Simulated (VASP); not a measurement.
A run of VASP 6.6.1 is set up as follows.

File INCAR:

```
PREC = Accurate
ENCUT = 520
EDIFF = 1E-6
ISMEAR = 0
SIGMA = 0.1
LREAL = F
LASPH = T
NELM = 100
ALGO = Normal
ISIF = 2
LWAVE = F
LCHARG = T
LDIPOL = T
IDIPOL = 3
DIPOL = 0.5 0.5 0.641
GGA = PE
IVDW = 12
LELF = T
LVHAR = T
LVACPOTAV = T
NBANDS = 16
```

The input KPOINTS:

```
Automatic mesh
0
Gamma
  4 3 1
```

The input POSCAR:

```
H5CN
1.0
    5.6653313024      0.0000000000      0.0000000000
    0.0000000000      5.8038113753      0.0000000000
    0.0000000000      0.0000000000     26.0784561048
C N H
1 1 5
Direct
    0.6437728284      0.6017414413      0.6514746131
    0.4444812909      0.6284428165      0.6151913867
    0.7435822316      0.7634668300      0.6522960158
    0.7601950419      0.4654268897      0.6368924851
    0.5804323365      0.5576224425      0.6901634742
    0.3308980973      0.7536563207      0.6280282972
    0.3443273416      0.4782580331      0.6133415875
```

Potentials or basis: VASP PAW PBE potentials, release 64 (C, N, H).

Run with:

```bash
$ cat potpaw_PBE.64/C/POTCAR potpaw_PBE.64/N/POTCAR potpaw_PBE.64/H/POTCAR > POTCAR
$ mpirun -np 1 vasp_std > vasp.out
```

Task: What does it give for the dispersion energy per atom?

Result: -0.013 eV.

Task: What does it give for the largest force?

Result: 0.878 eV/Å.

Task: Estimate the gap between the frontier levels.

Result: 3.86 eV (least direct gap 3.91 eV).

Forces on the atoms (eV/Å):
```
C   -0.771 -0.093 -0.410
N   -0.381 -0.369 -0.010
H    0.064  0.024  0.102
H    0.052 -0.005  0.113
H    0.372 -0.024  0.244
H    0.162 -0.157 -0.086
H    0.503  0.624  0.047
```

Cost: the PBE+D3(BJ) single point behind this (7 atoms in its input) took 6.4 min of wall time on one MPI rank of Intel Xeon 8259CL. The host was shared with other jobs.
